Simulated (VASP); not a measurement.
# AlP (F-43m) in VASP: G0W0 quasiparticle levels with PBE

Aim: the G0W0 quasiparticle levels of AlP with PBE.

Program: VASP 6.6.1. These are calculated values, not measurements. Logs are shortened: lines on timing, memory, paths and dates and some standing lists are left out, and cuts for length are marked.

## 1. The cell of the first run

Symmetry: F-43m, No. 216, cubic system. Conventional cell: a = 5.479 Å, b = 5.479 Å, c = 5.479 Å, α = 90.00°, β = 90.00°, γ = 90.00°. Al (site symmetry -43m) has 4 P at 2.37 Å within 3.1 Å. Within 3.1 Å of P (site symmetry -43m) lie 4 Al at 2.37 Å.

## 2. G0W0 quasiparticle levels, PBE

The input, POSCAR:

```
AlP
1.0
    0.0000000000      2.7392607946      2.7392607946
    2.7392607946      0.0000000000      2.7392607946
    2.7392607946      2.7392607946      0.0000000000
Al P
1 1
Direct
    0.0000000000      0.0000000000      0.0000000000
    0.2500000000      0.2500000000      0.2500000000
```

The input, INCAR.step1:

```
SYSTEM = AlP
PREC = Accurate ; ENCUT = 500
EDIFF = 1E-8 ; ISMEAR = 0
SIGMA = 0.01 ; LREAL = .FALSE.
LASPH = .TRUE. ; NELM = 60
ALGO = Normal ; LWAVE = .TRUE.
LCHARG = .FALSE. ; GGA = PE
```

The input, INCAR.step2:

```
SYSTEM = AlP
PREC = Accurate ; ENCUT = 500
EDIFF = 1E-8 ; ISMEAR = 0
SIGMA = 0.01 ; LREAL = .FALSE.
LASPH = .TRUE. ; NELM = 1
ALGO = Exact ; LWAVE = .TRUE.
LCHARG = .FALSE. ; GGA = PE
NBANDS = 58 ; LOPTICS = .TRUE.
ISTART = 1
```

The input, INCAR.step3:

```
SYSTEM = AlP
PREC = Accurate ; ENCUT = 500
EDIFF = 1E-8 ; ISMEAR = 0
SIGMA = 0.01 ; LREAL = .FALSE.
LASPH = .TRUE. ; ALGO = EVGW0
LWAVE = .FALSE. ; LCHARG = .FALSE.
GGA = PE ; NELMGW = 1
NBANDS = 58 ; ENCUTGW = 150.0
NOMEGA = 48 ; PRECFOCK = Fast
ISTART = 1 ; NBANDSGW = 12
```

The input, KPOINTS:

```
regular mesh
0
G
  8 8 8
  0 0 0
```

Potentials or basis: VASP PAW PBE potentials, release 64 (Al_GW, P_GW).

Command:

```console
> cat potpaw_PBE.64/Al_GW/POTCAR potpaw_PBE.64/P_GW/POTCAR > POTCAR
> cp INCAR.step1 INCAR
> mpirun -np 1 vasp_std > vasp.out
> cp INCAR.step2 INCAR
> mpirun -np 1 vasp_std > vasp.out
> cp INCAR.step3 INCAR
> mpirun -np 1 vasp_std > vasp.out
```

OUTCAR:

```text
SYSTEM = AlP
   PREC = Accurate
   ENCUT = 500
   EDIFF = 1E-8
   ISMEAR = 0
   LREAL = .FALSE.
   LASPH = .TRUE.
   GGA = PE
   NELMGW = 1
   ENCUTGW = 150.0
   PRECFOCK = Fast
   ISTART = 1

 ion  position               nearest neighbor table
   1  0.000  0.000  0.000-   2 2.37   2 2.37   2 2.37   2 2.37
   2  0.250  0.250  0.250-   1 2.37   1 2.37   1 2.37   1 2.37

  LATTYP: Found a face centered cubic cell.
 ALAT       =     5.4785215892

  Lattice vectors:

 A1 = (   0.0000000000,   2.7392607946,   2.7392607946)
 A2 = (   2.7392607946,   0.0000000000,   2.7392607946)
 A3 = (   2.7392607946,   2.7392607946,   0.0000000000)

Analysis of symmetry for initial positions (statically):
=====================================================================
 Subroutine PRICEL returns:
 Original cell was already a primitive cell.

 Routine SETGRP: Setting up the symmetry group for a
 face centered cubic supercell.

 Subroutine GETGRP returns: Found 24 space group operations
 (whereof 24 operations were pure point group operations)
 out of a pool of 48 trial point group operations.

The static configuration has the point symmetry T_d .

Analysis of symmetry for dynamics (positions and initial velocities):
=====================================================================
 Subroutine PRICEL returns:
 Original cell was already a primitive cell.

 Routine SETGRP: Setting up the symmetry group for a
 face centered cubic supercell.

 Subroutine GETGRP returns: Found 24 space group operations
 (whereof 24 operations were pure point group operations)
 out of a pool of 48 trial point group operations.

The dynamic configuration has the point symmetry T_d .

 Subroutine INISYM returns: Found 24 space group operations
 (whereof 24 operations are pure point group operations),
 and found     1 'primitive' translations

----------------------------------------------------------------------------------------

                                     Primitive cell

  volume of cell :      41.1084

  direct lattice vectors                    reciprocal lattice vectors
     0.000000000  2.739260795  2.739260795    -0.182530996  0.182530996  0.182530996
     2.739260795  0.000000000  2.739260795     0.182530996 -0.182530996  0.182530996
     2.739260795  2.739260795  0.000000000     0.182530996  0.182530996 -0.182530996

  length of vectors
     3.873899767  3.873899767  3.873899767     0.316152958  0.316152958  0.316152958

  position of ions in fractional coordinates (direct lattice)
     0.000000000  0.000000000  0.000000000
     0.250000000  0.250000000  0.250000000

  ion indices of the primitive-cell ions
   primitive index   ion index
                 1           1
                 2           2

----------------------------------------------------------------------------------------

 KPOINTS: regular mesh

Automatic generation of k-mesh.
 Grid dimensions read from file:
 generate k-points for:    8    8    8

 Generating k-lattice:

  Cartesian coordinates                     Fractional coordinates (reciprocal lattice)
    -0.022816374  0.022816374  0.022816374     0.125000000  0.000000000  0.000000000
     0.022816374 -0.022816374  0.022816374     0.000000000  0.125000000  0.000000000
     0.022816374  0.022816374 -0.022816374     0.000000000  0.000000000  0.125000000

  Length of vectors
     0.039519120  0.039519120  0.039519120

  Shift w.r.t. Gamma in fractional coordinates (k-lattice)
     0.000000000  0.000000000  0.000000000

 Subroutine IBZKPT returns following result:
 ===========================================

 Found     29 irreducible k-points:

 Following reciprocal coordinates:
            Coordinates               Weight
  0.000000  0.000000  0.000000      1.000000
  0.125000  0.000000  0.000000      8.000000
  0.250000  0.000000  0.000000      8.000000
  0.375000  0.000000  0.000000      8.000000
  0.500000  0.000000  0.000000      4.000000
  0.125000  0.125000  0.000000      6.000000
[... 16 lines left out ...]
  0.500000  0.250000  0.125000     48.000000
 -0.375000  0.250000  0.125000     24.000000
 [... further k-points ...]
   k-points           NKPTS =     29   k-points in BZ     NKDIM =    512   number of bands    NBANDS=     58
   number of dos      NEDOS =    301   number of ions     NIONS =      2
   total plane-waves  NPLWV =  21952
   dimension x,y,z NGX =    28 NGY =   28 NGZ =   28
   dimension x,y,z NGXF=    56 NGYF=   56 NGZF=   56
   ions per type =               1   1
   NGX,Y,Z   is equivalent  to a cutoff of  12.02, 12.02, 12.02 a.u.
   NGXF,Y,Z  is equivalent  to a cutoff of  24.03, 24.03, 24.03 a.u.
 SYSTEM =  AlP
   PREC   = accura    normal or accurate (medium, high low for compatibility)
   ISTART =      1    job   : 0-new  1-cont  2-samecut
   ICHARG =      0    charge: 1-file 2-atom 10-const
   ISPIN  =      1    spin polarized calculation?
   LNONCOLLINEAR =      F non collinear calculations
   LSORBIT =      F    spin-orbit coupling
   LASPH  =      T    aspherical Exc in radial PAW
   ENCUT  =  500.0 eV  36.75 Ry    6.06 a.u.   7.06  7.06  7.06*2*pi/ulx,y,z
   NELM   =     60;   NELMIN=  2; NELMDL=  0     # of ELM steps
   EDIFF  = 0.1E-07   stopping-criterion for ELM
   LREAL  =      F    real-space projection
   EDIFFG = 0.1E-06   stopping-criterion for IOM
   NSW    =      0    number of steps for IOM
   IBRION =     -1    ionic relax: 0-MD 1-quasi-New 2-CG
   NFREE  =      0    steps in history (QN), initial steepest desc. (CG)
   ISIF   =      0    stress and relaxation
   ISYM   =      3    0-nonsym 1-usesym 2-fastsym
   POTIM  = 0.5000    time-step for ionic-motion
   TEBEG  =    0.0;   TEEND  =   0.0 temperature during run
   PSTRESS=    0.0 pullay stress
   NELECT =       8.0000    total number of electrons
   NUPDOWN=      -1.0000    fix difference up-down
   EMIN   =  10.00;   EMAX   =-10.00  energy-range for DOS
   EFERMI =   0.00;   METHOD = LEGACY
   ISMEAR =     0;   SIGMA  =   0.01  broadening in eV -4-tet -1-fermi 0-gaus
   EFERMI_NEDOS =   21; number of points for ismear=-14 and -15
   IALGO  =     38    algorithm
   IMIX   =      4    mixing-type and parameters
     AMIX     =   0.40;   BMIX     =  1.00
     AMIX_MAG =   1.60;   BMIX_MAG =  1.00
  volume/ion in A,a.u.               =      20.55       138.71
  Fermi-wavevector in a.u.,A,eV,Ry     =   0.948698  1.792780 12.245630  0.900028
  Thomas-Fermi vector in A             =   2.076911
   LORBIT       =      0    0 simple, 1 ext, 2 COOP (PROOUT), +10 PAW based schemes
   GGA     = PE    functional components
   LHFCALC =     T    Hartree Fock is set to
   PRECFOCK=fast      Normal, Fast or Accurate (Low or Medium for compatibility)
   ENCUT4O =  -1.0   cutoff for four orbital integrals eV
   NKREDX  =     1    reduce k-point grid by
   NKREDY  =     1    reduce k-point grid by
   NKREDZ  =     1    reduce k-point grid by
   AEXX    =    1.0000 exact exchange contribution
   HFSCREEN=    0.0000 screening length (either q_TF or 0.3 A-1)
   HFSCREENC=   0.0000 screening length for correlation (either q_TF or 0.3 A-1)
   ENCUTFOCK=  -1.0 apply spherical cutoff to Coloumb kernel
   IVDW    =     0    specifies the selected vdW correction
   LEPSILON=     F    determine dielectric tensor
   LRPA    =     F    only Hartree local field effects (RPA)
   LRPAFORCE           =     F    calculate RPA forces
   ENCUTGW             = 150.0    cutoff for response function in eV
   ENCUTGWSOFT         = 120.0    soft cutoff for Coulomb kernel in GW response function in eV
   ENCUTLF             =  -1.0    cutoff for local field effects
   NELMGW              =     1    number of iterations in solving QP/BSE equation
   NELMHF              =     1    number of iterations in the inner HF iteration
   NKREDLFX            =     1    NKREDLFY  =   1   NKREDLFZ  =   1
 non-spin polarized calculation
 Gauss-broadening in eV      SIGMA  =   0.01
  energy-cutoff  :      500.00
  volume of cell :       41.11
 maximum number of plane-waves:      1056
  NGX = 16; NGY = 16; NGZ = 16
   NGX = 15   NGY = 15   NGZ = 15
 maximum number of plane-waves:       176

 QP shifts <psi_nk| G(iteration)W_0 |psi_nk>: iteration 1
 for sc-GW calculations column KS-energies equals QP-energies in previous step
 and V_xc(KS)=  KS-energies - (<T + V_ion + V_H > + <T+V_H+V_ion>^1  + <V_x>^1)

 k-point   1 :       0.0000    0.0000    0.0000
  band No.  KS-energies  QP-energies   sigma(KS)   V_xc(KS)     V^pw_x(r,r')   Z            occupation Imag(sigma)

      1      -7.6707      -8.1104     -11.7333     -11.0663     -18.3927       0.6592       2.0000       1.2500
      2       3.7792       3.3313     -12.5263     -11.9360     -13.8838       0.7587       2.0000       0.0510
      3       3.7792       3.3313     -12.5263     -11.9360     -13.8838       0.7587       2.0000       0.0510
      4       3.7792       3.3313     -12.5263     -11.9360     -13.8838       0.7587       2.0000       0.0510
      5       6.9921       7.4392      -9.5550     -10.1344      -5.7431       0.7716       0.0000      -0.0765
      6       8.3239       8.8287      -8.9660      -9.6289      -4.9177       0.7616       0.0000      -0.0902
      7       8.3239       8.8287      -8.9660      -9.6289      -4.9177       0.7616       0.0000      -0.0902
      8       8.3239       8.8287      -8.9660      -9.6289      -4.9177       0.7616       0.0000      -0.0902
      9      12.5799      13.1620      -9.1174      -9.8990      -4.1549       0.7448       0.0000      -0.2163
     10      12.5799      13.1620      -9.1174      -9.8990      -4.1549       0.7448       0.0000      -0.2163
     11      14.0027      14.1223      -7.6076      -7.7654      -2.3108       0.7574       0.0000      -0.3533
     12      16.0064      16.1421      -7.8298      -8.0100      -2.1039       0.7529       0.0000      -0.6140

 k-point   2 :       0.1250    0.0000    0.0000
  band No.  KS-energies  QP-energies   sigma(KS)   V_xc(KS)     V^pw_x(r,r')   Z            occupation Imag(sigma)
[... 353 lines left out ...]
      1      -5.7087      -6.0764     -12.4659     -11.9283     -18.4397       0.6840       2.0000       0.9182
      2      -1.3533      -1.9453     -11.0067     -10.1569     -14.4453       0.6966       2.0000       0.2397
      3       1.2079       0.6364     -11.4694     -10.6875     -13.6765       0.7309       2.0000       0.0909
      4       2.3112       1.7735     -11.8365     -11.1148     -13.6313       0.7451       2.0000       0.0663
      5       7.7185       8.1156      -8.9679      -9.4853      -5.0608       0.7674       0.0000      -0.0861
      6       8.2967       8.7051      -8.7952      -9.3279      -4.7427       0.7667       0.0000      -0.0923
      7      10.6306      11.1468      -9.3864     -10.0833      -4.6284       0.7407       0.0000      -0.1621
      8      11.4438      11.9094      -9.4592     -10.0905      -4.5514       0.7376       0.0000      -0.1977
      9      12.7255      13.1347      -8.9491      -9.5085      -3.5240       0.7315       0.0000      -0.3003
     10      15.1859      15.5056      -8.8488      -9.2821      -3.0855       0.7379       0.0000      -0.4993
     11      16.4053      16.9211      -9.5882     -10.2892      -3.5884       0.7359       0.0000      -0.6118
     12      17.1315      17.3846      -8.4676      -8.8065      -2.5845       0.7468       0.0000      -0.6415

 [... further k-points ...]
```

It took 27 min on 1 thread of Intel Xeon 8259CL, shared host; peak memory 1 GiB.

What came out:

```
Quasiparticle gap                                   : 2.26 eV
Least direct quasiparticle gap                      : 4.11 eV
Band gap of the starting levels on the mesh         : 1.60 eV
Least direct gap of the starting levels on the mesh : 3.21 eV
```

Caveat: bands, screening cutoff and mesh are small and nothing is extrapolated, so the quasiparticle values aren't converged.
